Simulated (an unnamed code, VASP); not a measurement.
## One calculation of IrRu2, two programs

```xyz
3
Lattice="2.7152 0.0000 0.0000 -1.3576 2.3514 0.0000 0.0000 0.0000 6.6240" Properties=species:S:1:pos:R:3 pbc="T T T"
Ru    1.3576    0.7838    4.3857
Ru    0.0000    1.5676    2.2383
Ir    0.0000    0.0000    0.0000
```

Change from the starting cell: species swapped into the Ni2H type (P-3m1, No. 164).

Alike in both runs: functional PBE; k mesh 6 × 6 × 4; occupations gaussian, width 0.1 eV; no spin polarisation.

The unnamed code relaxed the structure, and its values are those at the end. VASP's run is a single point on that final structure, the one shown.

|  | VASP | unnamed code |
| --- | --- | --- |
| version | VASP 6.6.1 | unnamed code |
| potentials or method | VASP PAW PBE potentials, release 64 (Ru_pv, Ir) | scalar-relativistic, plane waves, PAW |
| plane-wave cutoff (eV) | 520 | 420 |
| valence electrons in the cell | 37 | 49 |

|  | VASP | unnamed code | unnamed code less VASP |
| --- | --- | --- | --- |
| gap on the k mesh at the Fermi level (eV) | none | none | - |
| pressure (GPa) | 0.1 | 0.0 | -0.08 |
| rms of the force components (eV/Å) | 0.011 | 0.001 | -0.0096 |

A gap of «none» marks a metal or a gap that the smearing closes. The functional is the same, so the differences come from potentials, cutoffs and numerics. VASP's potentials hold 37 valence electrons a cell and the unnamed code's 49, so a difference there can come from the potentials and not from the codes.

The k mesh is coarse, so the values compare programs but aren't converged. Neither program's run includes spin-orbit coupling.

How long it took:

|  | unnamed code | VASP |
| --- | --- | --- |
| wall time | 20 s | not given |
| run on | 1 thread | 1 core |
| processor | Intel Xeon Gold 6455B (Sapphire Rapids) | Intel Xeon 8259CL |
| launch command | `dft run input.yaml --threads 1 --pin off --max-ram 2560MiB --backend cpu --events-out ev --progress --plain --runs-dir out` | `mpirun -np 1 vasp_std > vasp.out` |

Each run was timed once on a host shared with other jobs, which can slow it. The unnamed code's time covers its whole relaxation, of 22 steps. The unnamed code was a development build.
